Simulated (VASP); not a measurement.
# ScAl2Sb2As (Cmmm) in VASP: single point with PBE

Aim: the single point of ScAl2Sb2As with PBE.

All numbers are computed with VASP 6.6.1; they aren't measurements. Logs are shortened: lines on timing, memory, paths and dates and some standing lists are left out, and cuts for length are marked.

## 1. The cell of the first run

It takes space group Cmmm (No. 65, orthorhombic). Conventional cell: a = 6.403 Å, b = 9.272 Å, c = 5.144 Å, α = 90.00°, β = 90.00°, γ = 90.00°. Within 3.5 Å of Sc (site symmetry mmm) lie 2 As at 2.57 Å and 6 Al at 3.26 to 3.49 Å. Within 3.8 Å of Al (site symmetry m2m) lie 3 Al at 2.76 to 3.71 Å and 4 Sb at 3.17 Å and 3 Sc at 3.26 to 3.49 Å. Sb (site symmetry 2/m) has 2 As at 2.82 Å and 4 Al at 3.17 Å and 2 Sb at 3.20 Å and 4 Sc at 3.81 Å within 3.9 Å. Within 3.4 Å of As (site symmetry mmm) lie 2 Sc at 2.57 Å and 4 Sb at 2.82 Å.

## 2. Single point, PBE

File POSCAR:

```
ScAl2Sb2As
1.0
    3.2014135642     -4.6362136868      0.0000000000
    3.2014135642      4.6362136868      0.0000000000
    0.0000000000      0.0000000000      5.1442913723
Sc Al Sb As
1 2 2 1
Direct
    0.0000000000      0.0000000000      0.5000000000
    0.6488828003      0.3511171997      0.5000000000
    0.3511171997      0.6488828003      0.5000000000
    0.0000000000      0.5000000000      0.0000000000
    0.5000000000      0.0000000000      0.0000000000
    0.0000000000      0.0000000000      0.0000000000
```

File INCAR.step1:

```
SYSTEM = ScAl2Sb2As
  ALGO = Normal
  EDIFF = 1E-7
  ENCUT = 520
  GGA = PE
  ISIF = 2
  ISMEAR = 0
  LASPH = .True.
  LCHARG = .True.
  LMAXMIX = 4
  LREAL = .False.
  LWAVE = .False.
  NBANDS = 25
  NELM = 80
  PREC = Accurate
  SIGMA = 0.1
```

File KPOINTS.step1:

```
k-points
0
Gamma
  8 8 8
  0 0 0
```

File INCAR.step2:

```
SYSTEM = ScAl2Sb2As
  ALGO = Normal
  EDIFF = 1E-7
  ENCUT = 520
  GGA = PE
  ICHARG = 11
  ISIF = 2
  ISMEAR = -5
  LASPH = .True.
  LCHARG = .False.
  LMAXMIX = 4
  LORBIT = 11
  LREAL = .False.
  LWAVE = .False.
  NBANDS = 25
  NEDOS = 1001
  NELM = 80
  PREC = Accurate
  SIGMA = 0.1
```

File KPOINTS.step2:

```
k-points
0
Gamma
  12 12 12
  0 0 0
```

Potentials or basis: VASP PAW PBE potentials, release 64 (Sc_sv, Al, Sb, As).

Run with:

```sh
$ cat potpaw_PBE.64/Sc_sv/POTCAR potpaw_PBE.64/Al/POTCAR potpaw_PBE.64/Sb/POTCAR potpaw_PBE.64/As/POTCAR > POTCAR
$ cp INCAR.step1 INCAR
$ cp KPOINTS.step1 KPOINTS
$ mpirun -np 1 vasp_std > vasp.out
$ cp INCAR.step2 INCAR
$ cp KPOINTS.step2 KPOINTS
$ mpirun -np 1 vasp_std > vasp.out
```

OUTCAR:

```text
SYSTEM = ScAl2Sb2As
   EDIFF = 1E-7
   ENCUT = 520
   GGA = PE
   ICHARG = 11
   ISIF = 2
   ISMEAR = -5
   LASPH = .True.
   LORBIT = 11
   LREAL = .False.
   NELM = 80
   PREC = Accurate

 ion  position               nearest neighbor table
   1  0.000  0.000  0.500-   6 2.57   6 2.57   2 3.26   3 3.26
   2  0.649  0.351  0.500-   3 2.76   4 3.17   5 3.17   4 3.17   5 3.17   1 3.26
   3  0.351  0.649  0.500-   2 2.76   4 3.17   5 3.17   4 3.17   5 3.17   1 3.26
   4  0.000  0.500  0.000-   6 2.82   6 2.82   2 3.17   2 3.17   3 3.17   3 3.17   5 3.20   5 3.20

   5  0.500  0.000  0.000-   6 2.82   6 2.82   2 3.17   2 3.17   3 3.17   3 3.17   4 3.20   4 3.20

   6  0.000  0.000  0.000-   1 2.57   1 2.57   5 2.82   4 2.82   4 2.82   5 2.82

  LATTYP: Found a base centered orthorhombic cell.
 ALAT       =     6.4028271284
 B/A-ratio  =     1.4481770611
 C/A-ratio  =     0.8034406160

  Lattice vectors:

 A1 = (   3.2014135642,  -4.6362136868,   0.0000000000)
 A2 = (   3.2014135642,   4.6362136868,   0.0000000000)
 A3 = (   0.0000000000,   0.0000000000,   5.1442913723)

Analysis of symmetry for initial positions (statically):
=====================================================================
 Subroutine PRICEL returns:
 Original cell was already a primitive cell.

 Routine SETGRP: Setting up the symmetry group for a
 base centered orthorhombic supercell.

 Subroutine GETGRP returns: Found  8 space group operations
 (whereof  8 operations were pure point group operations)
 out of a pool of  8 trial point group operations.

The static configuration has the point symmetry D_2h.

Analysis of symmetry for dynamics (positions and initial velocities):
=====================================================================
 Subroutine PRICEL returns:
 Original cell was already a primitive cell.

 Routine SETGRP: Setting up the symmetry group for a
 base centered orthorhombic supercell.

 Subroutine GETGRP returns: Found  8 space group operations
 (whereof  8 operations were pure point group operations)
 out of a pool of  8 trial point group operations.

The dynamic configuration has the point symmetry D_2h.

 Subroutine INISYM returns: Found  8 space group operations
 (whereof  8 operations are pure point group operations),
 and found     1 'primitive' translations

----------------------------------------------------------------------------------------
[... 116 lines left out ...]
   EMIN   =  10.00;   EMAX   =-10.00  energy-range for DOS
   EFERMI =   0.00;   METHOD = LEGACY
   ISMEAR =    -5;   SIGMA  =   0.10  broadening in eV -4-tet -1-fermi 0-gaus
   EFERMI_NEDOS =   21; number of points for ismear=-14 and -15
   IALGO  =     38    algorithm
   IMIX   =      4    mixing-type and parameters
     AMIX     =   0.40;   BMIX     =  1.00
     AMIX_MAG =   1.60;   BMIX_MAG =  1.00
  volume/ion in A,a.u.               =      25.45       171.75
  Fermi-wavevector in a.u.,A,eV,Ry     =   0.972384  1.837540 12.864731  0.945531
  Thomas-Fermi vector in A             =   2.102678
   LORBIT       =     11    0 simple, 1 ext, 2 COOP (PROOUT), +10 PAW based schemes
   GGA     = PE    functional components
   LHFCALC =     F    Hartree Fock is set to
   AEXX    =    0.0000 exact exchange contribution
   IVDW    =     0    specifies the selected vdW correction
   LEPSILON=     F    determine dielectric tensor
   LRPA    =     F    only Hartree local field effects (RPA)
 non-spin polarized calculation
 Fermi weights with tetrahedron method with Bloechl corrections
  energy-cutoff  :      520.00
  volume of cell :      152.71
 maximum number of plane-waves:      4140
 NGX is ok and might be reduce to    42

 number of electron      32.0000002 magnetization

 Free energy of the ion-electron system (eV)
  ---------------------------------------------------
  ext. energy  EPLUGINS =         0.00000000
  ---------------------------------------------------
  free energy    TOTEN  =       -26.02644591 eV

  energy without entropy =      -26.02644591  energy(sigma->0) =      -26.02644591

 E-fermi :   5.7292     XC(G=0):  -9.4515

 val. band max:        5.8034055977   @ k =  -0.3333   0.1667   0.1667
 cond. band min:       5.4816979325   @ k =   0.5000   0.5000   0.5000
 fundamental gap:     -0.3217076652
 Fermi energy:         5.7292365719

 k-point     1 :       0.0000    0.0000    0.0000
  band No.  band energies     occupation
      1     -44.5499      2.00000
      2     -23.2156      2.00000
      3     -23.2139      2.00000
      4     -23.1152      2.00000
      5      -6.9884      2.00000
      6      -2.8480      2.00000
[... 661 lines left out ...]
     24       7.8946      0.00000
     25       8.0107      0.00000

 [... further k-points ...]

------------------------ aborting loop because EDIFF is reached ----------------------------------------

  FORCE on cell =-STRESS in cart. coord.  units (eV):
  Direction    XX          YY          ZZ          XY          YZ          ZX
  --------------------------------------------------------------------------------------
  -------------------------------------------------------------------------------------
  Total       -0.3410040     -0.5061545      0.2169423      0.0000000      0.0000000      0.0000000
  in kB       -3.5777438     -5.3104698      2.2761145      0.0000000      0.0000000      0.0000000
  external PRESSURE =      -2.2040330 kB  Pullay stress =       0.0000000 kB

 VOLUME and BASIS-vectors are now :
 -----------------------------------------------------------------------------
  energy-cutoff  :      520.00
  volume of cell :      152.71
      direct lattice vectors                 reciprocal lattice vectors
     3.201413564 -4.636213687  0.000000000     0.156181009 -0.107846625  0.000000000
     3.201413564  4.636213687  0.000000000     0.156181009  0.107846625  0.000000000
     0.000000000  0.000000000  5.144291372     0.000000000  0.000000000  0.194390233

 POSITION                                       TOTAL-FORCE (eV/Angst)
 -----------------------------------------------------------------------------------
      0.00000      0.00000      2.57215         0.000000     -0.000000      0.000000
      3.20141     -1.38050      2.57215         0.000000      0.012733      0.000000
      3.20141      1.38050      2.57215         0.000000     -0.012733      0.000000
      1.60071      2.31811      0.00000         0.000000     -0.000000      0.000000
      1.60071     -2.31811      0.00000        -0.000000     -0.000000      0.000000
      0.00000      0.00000      0.00000         0.000000     -0.000000      0.000000
 -----------------------------------------------------------------------------------
    total drift:                               -0.000000      0.000000     -0.000000

  FREE ENERGIE OF THE ION-ELECTRON SYSTEM (eV)
  ---------------------------------------------------
  free  energy   TOTEN  =       -26.0264459142 eV

  energy  without entropy=      -26.0264459142  energy(sigma->0) =      -26.02644591

 total charge

# of ion       s       p       d       tot
------------------------------------------
    1        2.205   6.104   1.022   9.331
    2        0.475   0.263   0.000   0.738
    3        0.475   0.263   0.000   0.738
    4        1.241   1.072   0.048   2.361
    5        1.241   1.072   0.048   2.361
    6        1.264   1.548   0.042   2.854
--------------------------------------------------
tot          6.901  10.322   1.159  18.382
```

It took 10 min on 1 thread of Intel Xeon 6975P-C (Granite Rapids), shared host; peak memory 1.2 GiB.

What came out:

| Item | Value |
| --- | --- |
| Valence electrons inside the program's atomic spheres | Sc 9.33; Al 0.74; Sb 2.36; As 2.85 |

Caveat: spin-orbit coupling is left out, which moves the levels of the heavy elements.
